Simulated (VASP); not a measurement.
Input of a VASP 6.6.1 run:

File POSCAR:

```
CaF2
1.0
    5.9290983300      0.0000000000      0.0000000000
    0.0000000000      3.5636170700      0.0000000000
    0.0000000000      0.0000000000      6.9917818600
Ca F
4 8
Direct
    0.2490696800      0.2500000000      0.8881407700
    0.7509303200      0.7500000000      0.1118592300
    0.7490696800      0.2500000000      0.6118592300
    0.2509303200      0.7500000000      0.3881407700
    0.4785842300      0.2500000000      0.1657371900
    0.5214157700      0.7500000000      0.8342628100
    0.9785842300      0.2500000000      0.3342628100
    0.0214157700      0.7500000000      0.6657371900
    0.6434892600      0.7500000000      0.4264809500
    0.3565107400      0.2500000000      0.5735190500
    0.1434892600      0.7500000000      0.0735190500
    0.8565107400      0.2500000000      0.9264809500
```

The input INCAR.step1:

```
ALGO     = Normal         # electronic algorithm
EDIFF    = 1E-4           # SCF threshold, eV
ENCUT    = 520            # plane-wave cutoff, eV
GGA      = PE             # functional
ISMEAR   = -1             # smearing method
LASPH    = T              # aspherical terms in the spheres
LCHARG   = F              # write CHGCAR
LREAL    = F              # projectors in reciprocal space
LWAVE    = T              # write WAVECAR
NBANDS   = 60             # bands
NELM     = 100            # most SCF steps
PREC     = Accurate       # precision mode
SIGMA    = 0.02           # smearing width, eV
```

File INCAR.step2:

```
ALGO     = Normal         # electronic algorithm
EDIFF    = 1E-8           # SCF threshold, eV
ENCUT    = 520            # plane-wave cutoff, eV
ISIF     = 2              # what is computed and relaxed
ISMEAR   = -1             # smearing method
ISTART   = 1            
LASPH    = T              # aspherical terms in the spheres
LCHARG   = F              # write CHGCAR
LEFG     = T            
LMIXTAU  = T            
LREAL    = F              # projectors in reciprocal space
LWAVE    = F              # write WAVECAR
METAGGA  = R2SCAN         # meta-GGA
NBANDS   = 60             # bands
NELM     = 100            # most SCF steps
PREC     = Accurate       # precision mode
SIGMA    = 0.02           # smearing width, eV
```

Contents of KPOINTS:

```
k-points
0
Gamma
  4 6 3
```

Potentials or basis: VASP PAW PBE potentials, release 64 (Ca_sv, F).

The run is started by

```bash
$ cat potpaw_PBE.64/Ca_sv/POTCAR potpaw_PBE.64/F/POTCAR > POTCAR
$ cp INCAR.step1 INCAR
$ mpirun -np 1 vasp_std > vasp.out
$ cp INCAR.step2 INCAR
$ mpirun -np 1 vasp_std > vasp.out
```

Problem. Estimate the band gap on the k mesh.

Solution. 8.68 eV, direct.

Problem. Estimate the pressure.

Solution. 0.2 GPa.

Problem. Estimate the largest force.

Solution. 0.018 eV/Å.

Electric field gradients, principal values (V/Å²):
| atom | least | middle | greatest (by size) |
| --- | --- | --- | --- |
| 1 Ca | 2.509 | 16.531 | -19.040 |
| 2 Ca | 2.509 | 16.531 | -19.040 |
| 3 Ca | 2.509 | 16.531 | -19.040 |
| 4 Ca | 2.509 | 16.531 | -19.040 |
| 5 F | 7.047 | 8.918 | -15.964 |
| 6 F | 7.047 | 8.918 | -15.964 |
| 7 F | 7.047 | 8.918 | -15.964 |
| 8 F | 7.047 | 8.918 | -15.964 |
| 9 F | -5.770 | -8.884 | 14.654 |
| 10 F | -5.770 | -8.884 | 14.654 |
| 11 F | -5.770 | -8.884 | 14.654 |
| 12 F | -5.770 | -8.884 | 14.654 |

Caveat: without QUAD_EFG the Cq values of the log hold for a quadrupole moment of 1 mb, not for the nuclei; the PAW data sets were made with another functional, which shifts forces and pressure a little. r2SCAN opens gaps a little over a GGA but as a rule still falls short of measured ones.

Run time: the VASP run behind this (12 atoms in its input) needed 7.5 min of wall time on one MPI rank of Intel Xeon 6975P-C (Granite Rapids). The host was shared with other jobs.
